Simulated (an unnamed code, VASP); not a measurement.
HfO2 in VASP and in the unnamed code

INCAR

```
SYSTEM = HfO2
PREC = Accurate
ENCUT = 600
EDIFF = 1E-7
ISMEAR = 0
SIGMA = 0.01
LREAL = .FALSE.
LASPH = .TRUE.
NELM = 120
ALGO = Normal
ISIF = 3
LWAVE = .FALSE.
LCHARG = .FALSE.
GGA = B5
ALDAX = 1.0
AGGAX = 1.0
AGGAC = 1.0
ALDAC = 0.0
IVDW = 12
VDW_S6 = 1.0
VDW_S8 = 2.6996
VDW_A1 = 0.4298
VDW_A2 = 4.2359
IBRION = 2
NSW = 80
EDIFFG = -0.05
GGA_COMPAT = .FALSE.
NELMIN = 4
```

The input KPOINTS:

```
regular mesh
0
G
  6 6 8
  0 0 0
```

Contents of POSCAR:

```
HfO2
1.0
    4.8135330000      0.0000000000      0.0000000000
    0.0000000000      4.8135330000      0.0000000000
    0.0000000000      0.0000000000      3.2054150000
Hf O
2 4
Direct
    0.0000000000      0.0000000000      0.0000000000
    0.5000000000      0.5000000000      0.5000000000
    0.1949550000      0.8050450000      0.5000000000
    0.3050450000      0.3050450000      0.0000000000
    0.6949550000      0.6949550000      0.0000000000
    0.8050450000      0.1949550000      0.5000000000
```

Input for the unnamed code:

```yaml
crystal:
  lattice:
    - [4.813533, 0.0, 0.0]
    - [0.0, 4.813533, 0.0]
    - [0.0, 0.0, 3.205415]
  atoms:
    - { symbol: Hf, position: [0.0, 0.0, 0.0] }
    - { symbol: Hf, position: [0.5, 0.5, 0.5] }
    - { symbol: O, position: [0.194955, 0.805045, 0.5] }
    - { symbol: O, position: [0.305045, 0.305045, 0.0] }
    - { symbol: O, position: [0.694955, 0.694955, 0.0] }
    - { symbol: O, position: [0.805045, 0.194955, 0.5] }
kpoints:
  mp_grid:
    grid: [6, 6, 8]
    shift: [0.0, 0.0, 0.0]
hamiltonian:
  xc: blyp
  dispersion: d3bj
scf:
  occupations:
    method: fixed
relax:
  f_tol: 0.05
  cell: {}
```

Alike in both runs: task relaxation of cell and atoms; functional BLYP; dispersion D3(BJ); k mesh 6 × 6 × 8; no spin polarisation.

|  | VASP | unnamed code |
| --- | --- | --- |
| version | VASP 6.6.1 | unnamed code |
| potentials or method | VASP PAW PBE potentials, release 64 (Hf_pv, O), cutoff 600 eV | plane waves, PAW |
| occupations | gaussian, width 0.01 eV | fixed |
| valence electrons in the cell | 44 | 76 |

|  | VASP | unnamed code | unnamed code less VASP |
| --- | --- | --- | --- |
| relaxed volume (Å³/atom) | 12.64 | 12.77 | +0.133 |
| relaxed length of the cell vector where the two differ most in proportion (Å) | 4.844 | 4.865 | +0.0214 |

VASP's potentials were made for PBE, not for BLYP. VASP's potentials hold 44 valence electrons a cell and the unnamed code's 76, so a difference there can come from the potentials and not from the codes.

Neither program's run includes spin-orbit coupling.

How long it took:

- unnamed code: 70 s of wall time on 1 thread of an Arm Neoverse V1.

Each time is that of a single run on a host shared with other jobs, which can slow it. The unnamed code's time covers its whole relaxation, of 7 steps. The unnamed code was a development build.
